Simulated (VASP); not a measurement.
A run of VASP 6.6.1 is set up as follows.

INCAR

```
PREC = Accurate
ENCUT = 520
EDIFF = 1E-7
ISMEAR = -1
SIGMA = 0.05
LREAL = F
LASPH = T
NELM = 100
ALGO = Normal
ISIF = 2
LWAVE = F
LCHARG = T
GGA = PS
IVDW = 12
LELF = T
LVHAR = T
NBANDS = 49
```

The input KPOINTS:

```
Automatic mesh
0
Gamma
  10 10 1
```

Contents of POSCAR:

```
MoS2
1.0
    3.1840155185      0.0000000000      0.0000000000
   -1.5920077592      2.7574383250      0.0000000000
    0.0000000000      0.0000000000     28.3873198000
Mo S
3 6
Direct
    0.3333333333      0.6666666667      0.2281647700
    0.3333333333      0.6666666667      0.7718352300
    0.6666666667      0.3333333333      0.0000000000
    0.6666666667      0.3333333333      0.1734930900
    0.6666666667      0.3333333333      0.7171875100
    0.3333333333      0.6666666667      0.9453341200
    0.6666666667      0.3333333333      0.2828124900
    0.6666666667      0.3333333333      0.8265069100
    0.3333333333      0.6666666667      0.0546658800
```

Potentials or basis: VASP PAW PBE potentials, release 64 (Mo_sv, S).

The run is started by

```sh
$ cat potpaw_PBE.64/Mo_sv/POTCAR potpaw_PBE.64/S/POTCAR > POTCAR
$ mpirun -np 1 vasp_std > vasp.out
```

Problem. What does it give for the dispersion energy per atom?

Solution. -0.308 eV.

Problem. Predict the largest force.

Solution. 0.212 eV/Å.

Forces on the atoms (eV/Å):
```
Mo   0.000  0.000 -0.072
Mo   0.000  0.000  0.072
Mo   0.000  0.000  0.000
S    0.000  0.000  0.095
S    0.000  0.000  0.212
S    0.000  0.000  0.110
S    0.000  0.000 -0.212
S    0.000  0.000 -0.095
S    0.000  0.000 -0.110
```

Caveat: three body term missing; there is no dipole correction, which matters where the two faces differ; the PAW data sets were made with another functional, which shifts forces and pressure a little.

Time and hardware: the PBEsol+D3(BJ) single point behind this (9 atoms in its input) took 4.5 min on one MPI rank of AMD EPYC 7R13 (Zen 3). The host was shared, so the time is rough.
